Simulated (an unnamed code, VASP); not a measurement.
**ZrH3: VASP beside the unnamed code**

```
Zr H
1.0
     3.12604    0.00000    0.00000
     0.00000    3.12604    0.00000
     0.00000    0.00000    3.12604
Zr H
1 3
Direct
  0.00003 0.00023 0.99987
  0.99844 0.47644 0.49902
  0.49664 0.98950 0.50626
  0.50223 0.51361 0.00645
```

Alike in both runs: task single point; functional PBEsol; k mesh 4 × 4 × 4; no spin polarisation.

|  | VASP | unnamed code |
| --- | --- | --- |
| version | VASP 6.6.1 | unnamed code |
| potentials or method | VASP PAW PBE potentials, release 64 (Zr_sv, H), cutoff 500 eV | plane waves, PAW |
| occupations | fermi-dirac, width 0.1 eV | fermi-dirac |
| valence electrons in the cell | 15 | 15 |

The unnamed code gave:

| Item | Value |
| --- | --- |
| rms of the force components (eV/Å) | 0.056 |

Problem. What did VASP give for the same quantities?

Solution. rms of the force components (eV/Å): 0.057.

VASP's potentials were made for PBE, not for PBEsol. Atom by atom the forces differ by 0.001 eV/Å (rms over components). The unnamed code's warnings: force scf threshold loose.

The k mesh is coarse, so the values compare programs but aren't converged.
